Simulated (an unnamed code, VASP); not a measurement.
## One calculation of Si62P, two programs

```
Si P
1.0
    10.86000    0.00000    0.00000
     0.00000   10.86000    0.00000
     0.00000    0.00000   10.86000
Si P
62 1
Direct
  0.50386 0.99701 0.00066
  0.62508 0.12560 0.12492
  0.74993 0.25097 0.00007
  0.86944 0.38055 0.12500
  0.74934 0.99701 0.24614
  0.87339 0.12421 0.37300
  0.00146 0.00146 0.99753
  0.12509 0.12509 0.12543
  0.24979 0.24979 0.00077
  0.37505 0.37505 0.12700
  0.50440 0.50440 0.01409
  0.87396 0.87396 0.11610
  0.25159 0.99676 0.24946
  0.37437 0.12274 0.37563
  0.49873 0.24803 0.25127
  0.62300 0.37505 0.37495
  0.73591 0.50440 0.24560
  0.86944 0.62500 0.36945
  0.50054 0.99676 0.49841
  0.62457 0.12509 0.62491
  0.74923 0.24979 0.50021
  0.87339 0.37700 0.62579
  0.75247 0.00146 0.74854
  0.87619 0.12751 0.87381
  0.99701 0.50386 0.00066
  0.12560 0.62508 0.12492
  0.25097 0.74993 0.00007
  0.38055 0.86944 0.12500
  0.99676 0.25159 0.24946
  0.12274 0.37437 0.37563
  0.24803 0.49873 0.25127
  0.37505 0.62300 0.37495
  0.50440 0.73591 0.24560
  0.62500 0.86944 0.36945
  0.00070 0.00070 0.49792
  0.12516 0.12516 0.62484
  0.24940 0.24940 0.50060
  0.37437 0.37437 0.62726
  0.49873 0.49873 0.50197
  0.62508 0.62508 0.62440
  0.74993 0.74993 0.49903
  0.87619 0.87619 0.62249
  0.25208 0.00070 0.74930
  0.37700 0.12421 0.87661
  0.50054 0.25159 0.75324
  0.62500 0.38055 0.88056
  0.74934 0.50386 0.75299
  0.87396 0.63390 0.87604
  0.99701 0.74934 0.24614
  0.12421 0.87339 0.37300
  0.99676 0.50054 0.49841
  0.12509 0.62457 0.62491
  0.24979 0.74923 0.50021
  0.37700 0.87339 0.62579
  0.00070 0.25208 0.74930
  0.12421 0.37700 0.87661
  0.25159 0.50054 0.75324
  0.38055 0.62500 0.88056
  0.50386 0.74934 0.75299
  0.63390 0.87396 0.87604
  0.00146 0.75247 0.74854
  0.12751 0.87619 0.87381
  0.74755 0.74755 0.00245
```

Alike in both runs: functional PBE; k mesh 1 × 1 × 1; occupations gaussian, width 0.02 eV; collinear spin.

The unnamed code relaxed the structure, and its values are those at the end. VASP's run is a single point on that final structure, the one shown.

|  | VASP | unnamed code |
| --- | --- | --- |
| version | VASP 6.6.1 | unnamed code |
| potentials or method | VASP PAW PBE potentials, release 64 (Si, P) | scalar-relativistic, plane waves, PAW |
| plane-wave cutoff (eV) | 400 | 420 |
| valence electrons in the cell | 253 | 253 |

|  | VASP | unnamed code | unnamed code less VASP |
| --- | --- | --- | --- |
| rms of the force components (eV/Å) | 0.003 | 0.003 | -0.0003 |
| net moment per atom (μB) | 0.02 | 0.02 | 0.000 |

How long it took:

- unnamed code: 49 s of wall time on 4 threads of an Arm Neoverse V1, started by `dft run input.yaml --threads 4 --pin off --max-ram 10240MiB --backend cpu --events-out ev --progress --plain --runs-dir out`.

Each time is that of a single run on a host shared with other jobs, which can slow it. The unnamed code's time covers its whole relaxation, of 6 steps. The unnamed code was a development build. These times show the scale of the cost.
